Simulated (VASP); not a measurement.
# Sc (P6_3/mmc) in VASP: a series of runs

The runs below take Sc through single point, with r2SCAN.

Everything below comes from runs of VASP 6.6.1. Logs are shortened: lines on timing, memory, paths and dates and some standing lists are left out, and cuts for length are marked.

### Step 1. The cell of the first run

It takes space group P6_3/mmc (No. 194, hexagonal). The conventional cell has a = 5.160 Å, b = 5.160 Å, c = 4.625 Å, α = 90.00°, β = 90.00°, γ = 120.00°. Within 3.1 Å of Sc (site symmetry -6m2) lie 5 Sc at 2.31 to 2.98 Å. Sc (site symmetry -6m2) has 15 Sc at 2.98 to 3.77 Å within 3.9 Å.

### Step 2. Single point, r2SCAN

Contents of POSCAR:

```
Sc
1.0
    5.1601210270      0.0000000000      0.0000000000
   -2.5800605135      4.4687958959      0.0000000000
    0.0000000000      0.0000000000      4.6248092858
Sc
4
Direct
    0.0000000000      0.0000000000      0.2500000000
    0.0000000000      0.0000000000      0.7500000000
    0.3333333333      0.6666666667      0.7500000000
    0.6666666667      0.3333333333      0.2500000000
```

Contents of INCAR.step1:

```
SYSTEM = Sc
PREC = Accurate
ENCUT = 520
ISMEAR = 0
SIGMA = 0.1
LREAL = .False.
LASPH = .True.
NELM = 60
NBANDS = 30
GGA = PE
ALGO = Normal
EDIFF = 1E-4
LWAVE = .True.
LCHARG = .False.
```

Contents of INCAR.step2:

```
SYSTEM = Sc
PREC = Accurate
ENCUT = 520
EDIFF = 1E-7
ISMEAR = 0
SIGMA = 0.1
LREAL = .False.
LASPH = .True.
NELM = 60
ALGO = Normal
ISIF = 2
LWAVE = .False.
LCHARG = .True.
METAGGA = R2SCAN
LMIXTAU = .True.
LELF = .True.
LVHAR = .True.
NBANDS = 30
ISTART = 1
```

Contents of KPOINTS:

```
Automatic mesh
0
Gamma
  6 6 2
  0 0 0
```

Potentials or basis: VASP PAW PBE potentials, release 64 (Sc_sv).

The run is started by

```sh
> cat potpaw_PBE.64/Sc_sv/POTCAR > POTCAR
> cp INCAR.step1 INCAR
> mpirun -np 1 vasp_std > vasp.out
> cp INCAR.step2 INCAR
> mpirun -np 1 vasp_std > vasp.out
```

OUTCAR:

```text
SYSTEM = Sc
   PREC = Accurate
   ENCUT = 520
   EDIFF = 1E-7
   ISMEAR = 0
   LREAL = .False.
   LASPH = .True.
   NELM = 60
   ISIF = 2
   METAGGA = R2SCAN
   ISTART = 1

 ion  position               nearest neighbor table
   1  0.000  0.000  0.250-   2 2.31   2 2.31   4 2.98   4 2.98   4 2.98
   2  0.000  0.000  0.750-   1 2.31   1 2.31   3 2.98   3 2.98   3 2.98
   3  0.333  0.667  0.750-   2 2.98   2 2.98   2 2.98
   4  0.667  0.333  0.250-   1 2.98   1 2.98   1 2.98

  LATTYP: Found a hexagonal cell.
 ALAT       =     5.1601210270
 C/A-ratio  =     0.8962598477

  Lattice vectors:

 A1 = (   5.1601210270,   0.0000000000,   0.0000000000)
 A2 = (  -2.5800605135,   4.4687958959,   0.0000000000)
 A3 = (   0.0000000000,   0.0000000000,   4.6248092858)

Analysis of symmetry for initial positions (statically):
=====================================================================
 Subroutine PRICEL returns:
 Original cell was already a primitive cell.

 Routine SETGRP: Setting up the symmetry group for a
 hexagonal supercell.

 Subroutine GETGRP returns: Found 24 space group operations
 (whereof 12 operations were pure point group operations)
 out of a pool of 24 trial point group operations.

The static configuration has the point symmetry D_3d.
 The point group associated with its full space group is D_6h.

Analysis of symmetry for dynamics (positions and initial velocities):
=====================================================================
 Subroutine PRICEL returns:
 Original cell was already a primitive cell.

 Routine SETGRP: Setting up the symmetry group for a
 hexagonal supercell.

 Subroutine GETGRP returns: Found 24 space group operations
 (whereof 12 operations were pure point group operations)
 out of a pool of 24 trial point group operations.

The dynamic configuration has the point symmetry D_3d.
 The point group associated with its full space group is D_6h.

 Subroutine INISYM returns: Found 24 space group operations
 (whereof 12 operations are pure point group operations),
 and found     1 'primitive' translations

----------------------------------------------------------------------------------------

                                     Primitive cell

  volume of cell :     106.6459

  direct lattice vectors                    reciprocal lattice vectors
     5.160121027  0.000000000  0.000000000     0.193793904  0.111886963  0.000000000
    -2.580060513  4.468795896  0.000000000     0.000000000  0.223773926  0.000000000
     0.000000000  0.000000000  4.624809286     0.000000000  0.000000000  0.216225132

  length of vectors
     5.160121027  5.160121027  4.624809286     0.223773926  0.223773926  0.216225132

  position of ions in fractional coordinates (direct lattice)
     0.000000000  0.000000000  0.250000000
     0.000000000  0.000000000  0.750000000
     0.333333333  0.666666667  0.750000000
     0.666666667  0.333333333  0.250000000

  ion indices of the primitive-cell ions
   primitive index   ion index
                 1           1
                 2           2
                 3           3
                 4           4

----------------------------------------------------------------------------------------

 KPOINTS: Automatic mesh

Automatic generation of k-mesh.
 Grid dimensions read from file:
 generate k-points for:    6    6    2

 Generating k-lattice:

  Cartesian coordinates                     Fractional coordinates (reciprocal lattice)
     0.032298984  0.018647827  0.000000000     0.166666667  0.000000000  0.000000000
     0.000000000  0.037295654  0.000000000     0.000000000  0.166666667  0.000000000
     0.000000000  0.000000000  0.108112566     0.000000000  0.000000000  0.500000000

  Length of vectors
     0.037295654  0.037295654  0.108112566

  Shift w.r.t. Gamma in fractional coordinates (k-lattice)
     0.000000000  0.000000000  0.000000000

 Subroutine IBZKPT returns following result:
 ===========================================

 Found     14 irreducible k-points:

 Following reciprocal coordinates:
            Coordinates               Weight
  0.000000  0.000000  0.000000      1.000000
  0.166667  0.000000  0.000000      6.000000
  0.333333  0.000000  0.000000      6.000000
  0.500000  0.000000  0.000000      3.000000
  0.166667  0.166667  0.000000      6.000000
  0.333333  0.166667  0.000000     12.000000
  0.333333  0.333333  0.000000      2.000000
  0.000000  0.000000  0.500000      1.000000
  0.166667  0.000000  0.500000      6.000000
  0.333333  0.000000  0.500000      6.000000
  0.500000  0.000000  0.500000      3.000000
  0.166667  0.166667  0.500000      6.000000
  0.333333  0.166667  0.500000     12.000000
  0.333333  0.333333  0.500000      2.000000
   k-points           NKPTS =     14   k-points in BZ     NKDIM =     14   number of bands    NBANDS=     30
   number of dos      NEDOS =    301   number of ions     NIONS =      4
   total plane-waves  NPLWV =  57600
   dimension x,y,z NGX =    40 NGY =   40 NGZ =   36
   dimension x,y,z NGXF=    80 NGYF=   80 NGZF=   72
   ions per type =               4
   NGX,Y,Z   is equivalent  to a cutoff of  12.89, 12.89, 12.94 a.u.
   NGXF,Y,Z  is equivalent  to a cutoff of  25.77, 25.77, 25.88 a.u.
 SYSTEM =  Sc
   PREC   = accura    normal or accurate (medium, high low for compatibility)
   ISTART =      1    job   : 0-new  1-cont  2-samecut
   ICHARG =      0    charge: 1-file 2-atom 10-const
   ISPIN  =      1    spin polarized calculation?
   LNONCOLLINEAR =      F non collinear calculations
   LSORBIT =      F    spin-orbit coupling
   LASPH  =      T    aspherical Exc in radial PAW
   ENCUT  =  520.0 eV  38.22 Ry    6.18 a.u.   9.59  9.59  8.60*2*pi/ulx,y,z
   NELM   =     60;   NELMIN=  2; NELMDL=  0     # of ELM steps
   EDIFF  = 0.1E-06   stopping-criterion for ELM
   LREAL  =      F    real-space projection
   EDIFFG = 0.1E-05   stopping-criterion for IOM
   NSW    =      0    number of steps for IOM
   IBRION =     -1    ionic relax: 0-MD 1-quasi-New 2-CG
   NFREE  =      0    steps in history (QN), initial steepest desc. (CG)
   ISIF   =      2    stress and relaxation
   ISYM   =      2    0-nonsym 1-usesym 2-fastsym
   POTIM  = 0.5000    time-step for ionic-motion
   TEBEG  =    0.0;   TEEND  =   0.0 temperature during run
   PSTRESS=    0.0 pullay stress
   NELECT =      44.0000    total number of electrons
   NUPDOWN=      -1.0000    fix difference up-down
   EMIN   =  10.00;   EMAX   =-10.00  energy-range for DOS
   EFERMI =   0.00;   METHOD = LEGACY
   ISMEAR =     0;   SIGMA  =   0.10  broadening in eV -4-tet -1-fermi 0-gaus
   EFERMI_NEDOS =   21; number of points for ismear=-14 and -15
   IALGO  =     38    algorithm
   IMIX   =      4    mixing-type and parameters
     AMIX     =   0.40;   BMIX     =  1.00
     AMIX_MAG =   1.60;   BMIX_MAG =  1.00
  volume/ion in A,a.u.               =      26.66       179.92
  Fermi-wavevector in a.u.,A,eV,Ry     =   1.218740  2.303084 20.209095  1.485327
  Thomas-Fermi vector in A             =   2.354016
   LORBIT       =      0    0 simple, 1 ext, 2 COOP (PROOUT), +10 PAW based schemes
   METAGGA = R2SCAN    functional components
   LHFCALC =     F    Hartree Fock is set to
   AEXX    =    0.0000 exact exchange contribution
   IVDW    =     0    specifies the selected vdW correction
   LEPSILON=     F    determine dielectric tensor
   LRPA    =     F    only Hartree local field effects (RPA)
 non-spin polarized calculation
 Gauss-broadening in eV      SIGMA  =   0.10
  energy-cutoff  :      520.00
  volume of cell :      106.65
 maximum number of plane-waves:      2910
 NGX is ok and might be reduce to    40

 number of electron      43.9999995 magnetization

 Free energy of the ion-electron system (eV)
  ---------------------------------------------------
  ext. energy  EPLUGINS =         0.00000000
  ---------------------------------------------------
  free energy    TOTEN  =       -41.92621357 eV

  energy without entropy =      -41.90041801  energy(sigma->0) =      -41.91331579

 E-fermi :   3.0885     XC(G=0): -10.0950

 val. band max:        3.0645082156   @ k =   0.1667   0.0000   0.0000
 cond. band min:       3.1040487546   @ k =   0.1667   0.0000   0.0000
 fundamental gap:      0.0395405391
 Fermi energy:         3.0884731686

 k-point     1 :       0.0000    0.0000    0.0000
  band No.  band energies     occupation
      1     -49.1368      2.00000
      2     -49.1267      2.00000
      3     -47.8911      2.00000
      4     -47.1452      2.00000
      5     -27.0425      2.00000
      6     -26.8381      2.00000
[... 22 lines left out ...]
     29       4.7871      0.00000
     30       5.3299      0.00000

 k-point     2 :       0.1667    0.0000    0.0000
  band No.  band energies     occupation
      1     -49.1359      2.00000
      2     -49.1271      2.00000
      3     -47.8916      2.00000
      4     -47.1454      2.00000
      5     -27.0396      2.00000
      6     -26.8470      2.00000
[... 22 lines left out ...]
     29       4.7562      0.00000
     30       4.7753      0.00000

 k-point     3 :       0.3333    0.0000    0.0000
  band No.  band energies     occupation
      1     -49.1337      2.00000
      2     -49.1282      2.00000
      3     -47.8925      2.00000
      4     -47.1458      2.00000
      5     -27.0339      2.00000
      6     -26.8595      2.00000
[... 22 lines left out ...]
     29       4.9035      0.00000
     30       4.9663      0.00000

 k-point     4 :       0.5000    0.0000    0.0000
  band No.  band energies     occupation
      1     -49.1321      2.00000
      2     -49.1292      2.00000
      3     -47.8929      2.00000
      4     -47.1460      2.00000
      5     -27.0311      2.00000
      6     -26.8646      2.00000
[... 286 lines left out ...]
     29       5.7314      0.00000
     30       5.7314      0.00000

 k-point    13 :       0.3333    0.1667    0.5000
  band No.  band energies     occupation
      1     -49.1305      2.00000
      2     -49.1305      2.00000
      3     -47.5326      2.00000
      4     -47.5326      2.00000
      5     -26.8365      2.00000
      6     -26.8365      2.00000
[... 22 lines left out ...]
     29       5.7238      0.00000
     30       5.7238      0.00000

 k-point    14 :       0.3333    0.3333    0.5000
  band No.  band energies     occupation
      1     -49.1304      2.00000
      2     -49.1304      2.00000
      3     -47.5327      2.00000
      4     -47.5327      2.00000
      5     -26.8410      2.00000
      6     -26.8410      2.00000
[... 22 lines left out ...]
     29       5.6522      0.00000
     30       5.6522      0.00000

------------------------ aborting loop because EDIFF is reached ----------------------------------------

  FORCE on cell =-STRESS in cart. coord.  units (eV):
  Direction    XX          YY          ZZ          XY          YZ          ZX
  --------------------------------------------------------------------------------------
  -------------------------------------------------------------------------------------
  Total        0.0379622      0.0379622      0.4761696      0.0000000      0.0000000      0.0000000
  in kB        0.5703192      0.5703192      7.1536552      0.0000000      0.0000000      0.0000000
  external PRESSURE =       2.7647645 kB  Pullay stress =       0.0000000 kB

 VOLUME and BASIS-vectors are now :
 -----------------------------------------------------------------------------
  energy-cutoff  :      520.00
  volume of cell :      106.65
      direct lattice vectors                 reciprocal lattice vectors
     5.160121027  0.000000000  0.000000000     0.193793904  0.111886963  0.000000000
    -2.580060513  4.468795896  0.000000000     0.000000000  0.223773926  0.000000000
     0.000000000  0.000000000  4.624809286     0.000000000  0.000000000  0.216225132

 POSITION                                       TOTAL-FORCE (eV/Angst)
 -----------------------------------------------------------------------------------
      0.00000      0.00000      1.15620        -0.000000      0.000000     -0.000000
      0.00000      0.00000      3.46861         0.000000      0.000000     -0.000000
     -0.00000      2.97920      3.46861        -0.000000     -0.000000      0.000000
      2.58006      1.48960      1.15620         0.000000      0.000000      0.000000
 -----------------------------------------------------------------------------------
    total drift:                                0.000000     -0.000000      0.000000

  FREE ENERGIE OF THE ION-ELECTRON SYSTEM (eV)
  ---------------------------------------------------
  free  energy   TOTEN  =       -41.9262135747 eV

  energy  without entropy=      -41.9004180085  energy(sigma->0) =      -41.91331579
```

It took 7.6 min on 1 thread of AMD EPYC 7R43 (Zen 3), shared host; peak memory 0.21 GiB.

What came out:

| Item | Value |
| --- | --- |
| Free energy | -41.9262 eV |
| Pressure | 0.3 GPa |
| Band gap on the k mesh | zero (bands 22 and 23 overlap by 0.03 eV) |

Stress tensor (GPa, compression positive):
```
0.06 0.00 0.00
0.00 0.06 0.00
0.00 0.00 0.72
```

Caveat: the k points lie up to 0.68 Å⁻¹ apart; the PAW data sets were made with another functional, which shifts forces and pressure a little.

### Step 3. Single point, r2SCAN

This run uses another cell than the first one, of 26.96 Å³/atom.

Contents of POSCAR:

```
Sc
1.0
    3.5758864841      0.0000000000      0.0000000000
   -1.7879432421      3.0968085363      0.0000000000
    0.0000000000      0.0000000000      9.7392030258
Sc
4
Direct
    0.0000000000      0.0000000000      0.2500000000
    0.0000000000      0.0000000000      0.7500000000
    0.3333333333      0.6666666667      0.7500000000
    0.6666666667      0.3333333333      0.2500000000
```

Contents of INCAR.step1:

```
SYSTEM = Sc
ALGO = Normal ; EDIFF = 1E-4
ENCUT = 520 ; GGA = PE
ISMEAR = 0 ; LASPH = .TRUE.
LCHARG = .FALSE. ; LREAL = .FALSE.
LWAVE = .TRUE. ; NBANDS = 30
NELM = 100 ; PREC = Accurate
SIGMA = 0.1
```

Contents of INCAR.step2:

```
SYSTEM = Sc
ALGO = Normal ; EDIFF = 1E-6
ENCUT = 520 ; ISIF = 2
ISMEAR = 0 ; ISTART = 1
LASPH = .TRUE. ; LCHARG = .FALSE.
LMIXTAU = .TRUE. ; LREAL = .FALSE.
LWAVE = .FALSE. ; METAGGA = R2SCAN
NBANDS = 30 ; NELM = 100
PREC = Accurate ; SIGMA = 0.1
```

Contents of KPOINTS:

```
k-points
0
G
  6 6 2
  0 0 0
```

Potentials or basis: VASP PAW PBE potentials, release 64 (Sc_sv).

The run is started by

```sh
> cat potpaw_PBE.64/Sc_sv/POTCAR > POTCAR
> cp INCAR.step1 INCAR
> mpirun -np 1 vasp_std > vasp.out
> cp INCAR.step2 INCAR
> mpirun -np 1 vasp_std > vasp.out
```

Run time: 4.8 min. Hardware: 1 thread of AMD EPYC 7R43 (Zen 3), shared host; peak memory 0.2 GiB.

It converged, with:

- Free energy: -28.9744 eV
- Pressure: 18.5 GPa
- Band gap on the k mesh: zero (bands 22 and 23 overlap by 1.70 eV)

Stress tensor (GPa, compression positive):
```
31.40  0.00  0.00
 0.00 31.40  0.00
 0.00  0.00 -7.33
```

Levels at points of the mesh, in eV from the Fermi level:
```tsv
k point	band 18	band 19	band 20	band 21	band 22	band 23	band 24	band 25
(0.00, 0.00, 0.00)	-2.60	-1.38	-1.07	-0.03	0.17	0.17	0.20	0.20
(0.50, 0.00, 0.00)	-3.07	-1.28	-0.99	-0.91	-0.81	-0.49	-0.49	0.40
(0.00, 0.00, 0.50)	-3.38	-1.13	-1.13	0.18	0.18	0.18	0.18	1.20
(0.50, 0.00, 0.50)	-3.10	-1.17	-1.17	-0.86	-0.86	-0.49	-0.49	0.89
```

Caveat: atoms lie so close that the PAW spheres overlap strongly, which falsifies energies and pressures; the stress differs along the axes, from -7 to 31 GPa; the PAW data sets were made with another functional, which shifts forces and pressure a little.

The gap in the log of VASP goes by the Fermi energy; the results here count the filled bands.